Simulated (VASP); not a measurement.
# InAs (P1) in VASP: notebook

InAs is run at these levels: PBE; tasks: single point.

Everything below comes from runs of VASP 6.6.1. Logs are shortened: lines on timing, memory, paths and dates and some standing lists are left out, and cuts for length are marked.

**1. The cell of the first run**

The typed cell holds 16 atoms: a = 7.073 Å, b = 7.073 Å, c = 7.073 Å, α = 90.00°, β = 90.00°, γ = 90.00°.

**2. Single point, PBE**

File INCAR:

```
SYSTEM = InAs
ALGO     = Normal         ! electronic algorithm
EDIFF    = 1E-7           ! SCF threshold, eV
ENCUT    = 520            ! plane-wave cutoff, eV
GGA      = PE             ! functional
ISIF     = 2              ! what is computed and relaxed
ISMEAR   = -1             ! smearing method
LASPH    = .TRUE.         ! aspherical terms in the spheres
LCHARG   = .FALSE.        ! write CHGCAR
LREAL    = Auto         
LWAVE    = .FALSE.        ! write WAVECAR
NBANDS   = 86             ! bands
NELM     = 80             ! most SCF steps
PREC     = Accurate       ! precision mode
SIGMA    = 0.02           ! smearing width, eV
```

File KPOINTS:

```
k-points
0
G
  2 2 2
  0 0 0
```

File POSCAR:

```
InAs
1.0
    7.0730821581      0.0000000000      0.0000000000
    0.0000000000      7.0730821581      0.0000000000
    0.0000000000      0.0000000000      7.0730821581
In As
8 8
Direct
    0.0012311465     -0.0008837731      0.0020423911
   -0.0052347759      0.0018871547      0.4976396317
    0.0023921679      0.5030907206      0.0032137333
    0.0028905362      0.4922361882      0.5010870680
    0.4989502343      0.0004306468      0.0011063070
    0.4999261879      0.0015498194      0.4968681151
    0.5025425862      0.5005612717     -0.0030805524
    0.4990821428      0.4997143990      0.5007869159
    0.2520516460      0.2517097865      0.2452924993
    0.2513954964      0.2448559145      0.7457864736
    0.2416602779      0.7490011966      0.2560885000
    0.2538510030      0.7543994090      0.7469589469
    0.7550735140      0.2503095483      0.2510970409
    0.7540846947      0.2469188058      0.7516035981
    0.7478899413      0.7548779840      0.2498534529
    0.7528401171      0.7524507536      0.7488617948
```

Potentials or basis: VASP PAW PBE potentials, release 64 (In_d, As).

Started as:

```sh
> cat potpaw_PBE.64/In_d/POTCAR potpaw_PBE.64/As/POTCAR > POTCAR
> mpirun -np 1 vasp_std > vasp.out
```

OUTCAR:

```text
SYSTEM = InAs
   EDIFF = 1E-7
   ENCUT = 520
   GGA = PE
   ISIF = 2
   ISMEAR = -1
   LASPH = .TRUE.
   LREAL = Auto
   NELM = 80
   PREC = Accurate

 ion  position               nearest neighbor table
   1  0.001  0.999  0.002-  11 3.04  14 3.04  15 3.04  13 3.05   9 3.05  16 3.06  10 3.07  12 3.07
                             2 3.51   3 3.51   5 3.52   5 3.55   3 3.56   2 3.57
   2  0.995  0.002  0.498-  13 3.00  14 3.02  11 3.03  15 3.03  16 3.03  10 3.05  12 3.09   9 3.10
                             4 3.47   6 3.50   1 3.51   1 3.57   6 3.57   4 3.61
   3  0.002  0.503  0.003-  11 3.01   9 3.04  13 3.05  15 3.07  16 3.08  14 3.09  12 3.10  10 3.12
                             1 3.51   4 3.52   7 3.54   7 3.54   4 3.55   1 3.56
   4  0.003  0.492  0.501-  13 3.02  10 3.02  11 3.03  14 3.04   9 3.05  16 3.10  12 3.10  15 3.14
                             2 3.47   8 3.51   3 3.52   3 3.55   8 3.56   2 3.61
   5  0.499  0.000  0.001-   9 3.03  15 3.04  12 3.04  10 3.05  14 3.07  16 3.08  13 3.09  11 3.12
                             6 3.51   1 3.52   7 3.54   7 3.54   1 3.55   6 3.57
   6  0.500  0.002  0.497-  10 3.03  15 3.03  12 3.04   9 3.06  13 3.06  11 3.07  16 3.08  14 3.08
                             2 3.50   5 3.51   8 3.52   8 3.55   5 3.57   2 3.57
   7  0.503  0.501  0.997-   9 3.05  16 3.06  14 3.07  12 3.07  15 3.07  13 3.09  10 3.10  11 3.14
                             8 3.51   3 3.54   5 3.54   5 3.54   3 3.54   8 3.56
   8  0.499  0.500  0.501-  12 3.05  10 3.05   9 3.07  11 3.07  16 3.08  15 3.08  13 3.08  14 3.10
                             7 3.51   4 3.51   6 3.52   6 3.55   4 3.56   7 3.56
   9  0.252  0.252  0.245-   5 3.03   3 3.04   4 3.05   1 3.05   7 3.05   6 3.06   8 3.07   2 3.10

  10  0.251  0.245  0.746-   4 3.02   6 3.03   5 3.05   8 3.05   2 3.05   1 3.07   7 3.10   3 3.12

  11  0.242  0.749  0.256-   3 3.01   4 3.03   2 3.03   1 3.04   8 3.07   6 3.07   5 3.12   7 3.14

  12  0.254  0.754  0.747-   6 3.04   5 3.04   8 3.05   7 3.07   1 3.07   2 3.09   3 3.10   4 3.10

  13  0.755  0.250  0.251-   2 3.00   4 3.02   1 3.05   3 3.05   6 3.06   8 3.08   5 3.09   7 3.09

  14  0.754  0.247  0.752-   2 3.02   4 3.04   1 3.04   7 3.07   5 3.07   6 3.08   3 3.09   8 3.10

  15  0.748  0.755  0.250-   6 3.03   2 3.03   5 3.04   1 3.04   7 3.07   3 3.07   8 3.08   4 3.14

  16  0.753  0.752  0.749-   2 3.03   1 3.06   7 3.06   3 3.08   6 3.08   5 3.08   8 3.08   4 3.10

  LATTYP: Found a simple cubic cell.
 ALAT       =     7.0730821581

  Lattice vectors:

 A1 = (   7.0730821581,   0.0000000000,   0.0000000000)
 A2 = (   0.0000000000,   7.0730821581,   0.0000000000)
 A3 = (   0.0000000000,   0.0000000000,   7.0730821581)

Analysis of symmetry for initial positions (statically):
=====================================================================
 Subroutine PRICEL returns:
 Original cell was already a primitive cell.

 Routine SETGRP: Setting up the symmetry group for a
 simple cubic supercell.

 Subroutine GETGRP returns: Found  1 space group operations
 (whereof  1 operations were pure point group operations)
 out of a pool of 48 trial point group operations.

The static configuration has the point symmetry C_1 .

Analysis of symmetry for dynamics (positions and initial velocities):
=====================================================================
 Subroutine PRICEL returns:
 Original cell was already a primitive cell.

 Routine SETGRP: Setting up the symmetry group for a
 simple cubic supercell.

 Subroutine GETGRP returns: Found  1 space group operations
 (whereof  1 operations were pure point group operations)
 out of a pool of 48 trial point group operations.

The dynamic configuration has the point symmetry C_1 .

 Subroutine INISYM returns: Found  1 space group operations
 (whereof  1 operations are pure point group operations),
 and found     1 'primitive' translations

----------------------------------------------------------------------------------------

                                     Primitive cell

  volume of cell :     353.8556

  direct lattice vectors                    reciprocal lattice vectors
     7.073082158  0.000000000  0.000000000     0.141381081  0.000000000  0.000000000
     0.000000000  7.073082158  0.000000000     0.000000000  0.141381081  0.000000000
     0.000000000  0.000000000  7.073082158     0.000000000  0.000000000  0.141381081

  length of vectors
     7.073082158  7.073082158  7.073082158     0.141381081  0.141381081  0.141381081

  position of ions in fractional coordinates (direct lattice)
     0.001231146  0.999116227  0.002042391
     0.994765224  0.001887155  0.497639632
     0.002392168  0.503090721  0.003213733
     0.002890536  0.492236188  0.501087068
     0.498950234  0.000430647  0.001106307
     0.499926188  0.001549819  0.496868115
[... 8 lines left out ...]
     0.747889941  0.754877984  0.249853453
     0.752840117  0.752450754  0.748861795

  ion indices of the primitive-cell ions
   primitive index   ion index
                 1           1
                 2           2
                 3           3
                 4           4
                 5           5
                 6           6
[... 8 lines left out ...]
                15          15
                16          16

----------------------------------------------------------------------------------------

 KPOINTS: k-points

Automatic generation of k-mesh.
 Grid dimensions read from file:
 generate k-points for:    2    2    2

 Generating k-lattice:

  Cartesian coordinates                     Fractional coordinates (reciprocal lattice)
     0.070690540  0.000000000  0.000000000     0.500000000  0.000000000  0.000000000
     0.000000000  0.070690540  0.000000000     0.000000000  0.500000000  0.000000000
     0.000000000  0.000000000  0.070690540     0.000000000  0.000000000  0.500000000

  Length of vectors
     0.070690540  0.070690540  0.070690540

  Shift w.r.t. Gamma in fractional coordinates (k-lattice)
     0.000000000  0.000000000  0.000000000

 Subroutine IBZKPT returns following result:
 ===========================================

 Found      8 irreducible k-points:

 Following reciprocal coordinates:
            Coordinates               Weight
  0.000000  0.000000  0.000000      1.000000
  0.500000  0.000000  0.000000      1.000000
  0.000000  0.500000  0.000000      1.000000
  0.000000  0.000000  0.500000      1.000000
  0.500000  0.500000  0.000000      1.000000
  0.000000  0.500000  0.500000      1.000000
  0.500000  0.000000  0.500000      1.000000
  0.500000  0.500000  0.500000      1.000000
   k-points           NKPTS =      8   k-points in BZ     NKDIM =      8   number of bands    NBANDS=     86
   number of dos      NEDOS =    301   number of ions     NIONS =     16
   total plane-waves  NPLWV = 157464
   dimension x,y,z NGX =    54 NGY =   54 NGZ =   54
   dimension x,y,z NGXF=   108 NGYF=  108 NGZF=  108
   ions per type =               8   8
   NGX,Y,Z   is equivalent  to a cutoff of  12.69, 12.69, 12.69 a.u.
   NGXF,Y,Z  is equivalent  to a cutoff of  25.38, 25.38, 25.38 a.u.
 SYSTEM =  InAs
   PREC   = accura    normal or accurate (medium, high low for compatibility)
   ISTART =      0    job   : 0-new  1-cont  2-samecut
   ICHARG =      2    charge: 1-file 2-atom 10-const
   ISPIN  =      1    spin polarized calculation?
   LNONCOLLINEAR =      F non collinear calculations
   LSORBIT =      F    spin-orbit coupling
   LASPH  =      T    aspherical Exc in radial PAW
   ENCUT  =  520.0 eV  38.22 Ry    6.18 a.u.  13.15 13.15 13.15*2*pi/ulx,y,z
   NELM   =     80;   NELMIN=  2; NELMDL= -5     # of ELM steps
   EDIFF  = 0.1E-06   stopping-criterion for ELM
   LREAL  =      T    real-space projection
   EDIFFG = 0.1E-05   stopping-criterion for IOM
   NSW    =      0    number of steps for IOM
   IBRION =     -1    ionic relax: 0-MD 1-quasi-New 2-CG
   NFREE  =      0    steps in history (QN), initial steepest desc. (CG)
   ISIF   =      2    stress and relaxation
   ISYM   =      2    0-nonsym 1-usesym 2-fastsym
   POTIM  = 0.5000    time-step for ionic-motion
   TEBEG  =    0.0;   TEEND  =   0.0 temperature during run
   PSTRESS=    0.0 pullay stress
   NELECT =     144.0000    total number of electrons
   NUPDOWN=      -1.0000    fix difference up-down
   EMIN   =  10.00;   EMAX   =-10.00  energy-range for DOS
   EFERMI =   0.00;   METHOD = LEGACY
   ISMEAR =    -1;   SIGMA  =   0.02  broadening in eV -4-tet -1-fermi 0-gaus
   EFERMI_NEDOS =   21; number of points for ismear=-14 and -15
   IALGO  =     38    algorithm
   IMIX   =      4    mixing-type and parameters
     AMIX     =   0.40;   BMIX     =  1.00
     AMIX_MAG =   1.60;   BMIX_MAG =  1.00
  volume/ion in A,a.u.               =      22.12       149.25
  Fermi-wavevector in a.u.,A,eV,Ry     =   1.213166  2.292552 20.024676  1.471772
  Thomas-Fermi vector in A             =   2.348627
   LORBIT       =      0    0 simple, 1 ext, 2 COOP (PROOUT), +10 PAW based schemes
   GGA     = PE    functional components
   LHFCALC =     F    Hartree Fock is set to
   AEXX    =    0.0000 exact exchange contribution
   IVDW    =     0    specifies the selected vdW correction
   LEPSILON=     F    determine dielectric tensor
   LRPA    =     F    only Hartree local field effects (RPA)
 non-spin polarized calculation
  energy-cutoff  :      520.00
  volume of cell :      353.86
 maximum number of plane-waves:      9568
 NGX is ok and might be reduce to    54
   NGX = 27   NGY = 27   NGZ = 27

 number of electron     144.0000021 magnetization

 Free energy of the ion-electron system (eV)
  ---------------------------------------------------
  ext. energy  EPLUGINS =         0.00000000
  ---------------------------------------------------
  free energy    TOTEN  =       -54.59170666 eV

  energy without entropy =      -54.55144792  energy(sigma->0) =      -54.57157729

 E-fermi :   6.9264     XC(G=0): -10.5754

 val. band max:        6.9243690621   @ k =   0.0000   0.0000   0.0000
 cond. band min:       6.9288286414   @ k =   0.5000   0.0000   0.0000
 fundamental gap:      0.0044595793
 Fermi energy:         6.9263697589

 k-point     1 :       0.0000    0.0000    0.0000
  band No.  band energies     occupation
      1      -7.4489      2.00000
      2      -7.4474      2.00000
      3      -7.4473      2.00000
      4      -7.3364      2.00000
      5      -7.3344      2.00000
      6      -7.3187      2.00000
[... 76 lines left out ...]
     83       9.2227      0.00000
     84      10.3929      0.00000

 k-point     2 :       0.5000    0.0000    0.0000
  band No.  band energies     occupation
      1      -7.3820      2.00000
      2      -7.3782      2.00000
      3      -7.3372      2.00000
      4      -7.3365      2.00000
      5      -7.3351      2.00000
      6      -7.3344      2.00000
[... 511 lines left out ...]
     83       9.0892      0.00000
     84       9.1340      0.00000

 k-point     8 :       0.5000    0.5000    0.5000
  band No.  band energies     occupation
      1      -7.2747      2.00000
      2      -7.2736      2.00000
      3      -7.2719      2.00000
      4      -7.2698      2.00000
      5      -7.2689      2.00000
      6      -7.2668      2.00000
[... 76 lines left out ...]
     83      11.1787      0.00000
     84      11.1934      0.00000
 [bands above 84 left out]

------------------------ aborting loop because EDIFF is reached ----------------------------------------

  FORCE on cell =-STRESS in cart. coord.  units (eV):
  Direction    XX          YY          ZZ          XY          YZ          ZX
  --------------------------------------------------------------------------------------
  -------------------------------------------------------------------------------------
  Total        5.7077468      5.8079525      5.3702936     -0.0321235      0.0081935     -0.0605212
  in kB       25.8433719     26.2970799     24.3154609     -0.1454479      0.0370982     -0.2740263
  external PRESSURE =      25.4853042 kB  Pullay stress =       0.0000000 kB

 VOLUME and BASIS-vectors are now :
 -----------------------------------------------------------------------------
  energy-cutoff  :      520.00
  volume of cell :      353.86
      direct lattice vectors                 reciprocal lattice vectors
     7.073082158  0.000000000  0.000000000     0.141381081  0.000000000  0.000000000
     0.000000000  7.073082158  0.000000000     0.000000000  0.141381081  0.000000000
     0.000000000  0.000000000  7.073082158     0.000000000  0.000000000  0.141381081

 POSITION                                       TOTAL-FORCE (eV/Angst)
 -----------------------------------------------------------------------------------
      0.00871      7.06683      0.01445         0.010921      0.044258     -0.044624
      7.03606      0.01335      3.51985         0.113534     -0.073025      0.021866
      0.01692      3.55840      0.02273        -0.019070     -0.032719     -0.087033
      0.02045      3.48163      3.54423        -0.070432      0.133401      0.039919
      3.52912      0.00305      0.00783         0.022052     -0.022365      0.014543
      3.53602      0.01096      3.51439        -0.015703      0.018757      0.013806
[... 8 lines left out ...]
      5.28989      5.33931      1.76723        -0.085767      0.064304     -0.004550
      5.32490      5.32215      5.29676         0.122594      0.007949     -0.075436
 -----------------------------------------------------------------------------------
    total drift:                               -0.009508      0.009766      0.020421

  FREE ENERGIE OF THE ION-ELECTRON SYSTEM (eV)
  ---------------------------------------------------
  free  energy   TOTEN  =       -54.5917066564 eV

  energy  without entropy=      -54.5514479174  energy(sigma->0) =      -54.57157729
```

Wall time 13 min (1 thread of Intel Xeon 8259CL, shared host); peak memory 0.46 GiB.

What came out:

| Property | Result |
| --- | --- |
| Free energy | -54.5917 eV |
| Pressure | 2.5 GPa |
| Largest force | 0.199 eV/Å |
| Band gap on the k mesh | zero (bands 72 and 73 overlap by 1.01 eV) |

Forces on the atoms (eV/Å):
```
In   0.011  0.044 -0.045
In   0.114 -0.073  0.022
In  -0.019 -0.033 -0.087
In  -0.070  0.133  0.040
In   0.022 -0.022  0.015
In  -0.016  0.019  0.014
In  -0.017  0.005  0.044
In   0.083 -0.001 -0.050
As   0.033 -0.102 -0.060
As  -0.102 -0.095 -0.080
As  -0.147  0.051  0.124
As  -0.012  0.076  0.012
As   0.064 -0.024  0.085
As   0.020 -0.051  0.047
As  -0.086  0.064 -0.005
As   0.123  0.008 -0.075
```

Stress tensor (GPa, compression positive):
```
 2.58 -0.01 -0.03
-0.01  2.63  0.00
-0.03  0.00  2.43
```

Caveat: the k points lie up to 0.44 Å⁻¹ apart, too coarse for converged energies and pressures of a metal; the atoms stand as in a frame of molecular dynamics; spin-orbit coupling is left out, which moves the levels of the heavy elements.

**3. Single point, PBE**

File INCAR:

```
ALGO = Normal ; EDIFF = 1E-7
ENCUT = 520 ; GGA = PE
ISIF = 2 ; ISMEAR = -1
LASPH = True ; LCHARG = True
LELF = True ; LREAL = Auto
LVHAR = True ; LWAVE = False
NBANDS = 86 ; NELM = 100
PREC = Accurate ; SIGMA = 0.02
```

File KPOINTS:

```
k-points
0
Gamma
  2 2 2
```

File POSCAR:

```
InAs
1.0
    7.0730821581      0.0000000000      0.0000000000
    0.0000000000      7.0730821581      0.0000000000
    0.0000000000      0.0000000000      7.0730821581
In As
8 8
Direct
    0.0030685350     -0.0032391819     -0.0010996620
   -0.0073325884      0.0018136365      0.4939278128
    0.0037269467      0.5077268890      0.0043917205
    0.0049111546      0.4844279938      0.5019325268
    0.4977531607      0.0002874277      0.0004320606
    0.5000021095      0.0036279799      0.4948696935
    0.5046296537      0.5006957251     -0.0027596173
    0.4983759443      0.4989708759      0.5011086993
    0.2531260008      0.2498602392      0.2376864799
    0.2524306886      0.2438273671      0.7408388427
    0.2319752497      0.7476230138      0.2622392839
    0.2621875384      0.7606396872      0.7435551974
    0.7597048755      0.2528064796      0.2540087843
    0.7546803332      0.2407979947      0.7505286778
    0.7436352191      0.7611077999      0.2491017297
    0.7541208883      0.7565973193      0.7459589585
```

Potentials or basis: VASP PAW PBE potentials, release 64 (In_d, As).

Started as:

```sh
> cat potpaw_PBE.64/In_d/POTCAR potpaw_PBE.64/As/POTCAR > POTCAR
> mpirun -np 1 vasp_std > vasp.out
```

Run time: 12 min. Hardware: 1 thread of Intel Xeon 8259CL, shared host; peak memory 0.46 GiB.

It converged, with:

```
Free energy            : -54.6435 eV
Pressure               : 2.4 GPa
Largest force          : 0.417 eV/Å
Band gap on the k mesh : zero (bands 72 and 73 overlap by 0.96 eV)
```

Forces on the atoms (eV/Å):
```
In  -0.034  0.130 -0.026
In   0.162 -0.110  0.017
In  -0.037 -0.069 -0.125
In  -0.093  0.299  0.049
In   0.077 -0.049  0.044
In  -0.020  0.021 -0.036
In  -0.012  0.029  0.023
In   0.130  0.051 -0.092
As   0.058 -0.250 -0.167
As  -0.130 -0.074 -0.217
As  -0.302 -0.037  0.286
As   0.143  0.078  0.104
As   0.178  0.041  0.162
As  -0.045 -0.182  0.165
As  -0.321  0.159 -0.030
As   0.244 -0.036 -0.157
```

Stress tensor (GPa, compression positive):
```
 2.30  0.00 -0.08
 0.00  2.71  0.09
-0.08  0.09  2.10
```

Levels at points of the mesh, in eV from the Fermi level:
```csv
k point,band 70,band 71,band 72,band 73,band 74,band 75
"(0.00, 0.00, 0.00)",-0.06,-0.03,0.96,0.97,0.98,1.01
"(0.50, 0.00, 0.00)",-0.30,-0.05,-0.05,0.01,0.05,0.61
"(0.00, 0.50, 0.00)",-0.19,-0.09,-0.08,0.04,0.04,0.55
"(0.00, 0.00, 0.50)",-0.22,-0.08,-0.07,0.00,0.01,0.59
"(0.50, 0.50, 0.00)",-0.28,-0.24,-0.17,0.38,0.44,0.51
"(0.00, 0.50, 0.50)",-0.25,-0.24,-0.15,0.37,0.47,0.51
"(0.50, 0.00, 0.50)",-0.29,-0.21,-0.18,0.41,0.45,0.52
"(0.50, 0.50, 0.50)",-2.24,-2.19,-2.12,1.57,1.61,1.67
```

Caveat: the k points lie up to 0.44 Å⁻¹ apart, too coarse for converged energies and pressures of a metal; the atoms stand as in a frame of molecular dynamics; spin-orbit coupling is left out, which moves the levels of the heavy elements.
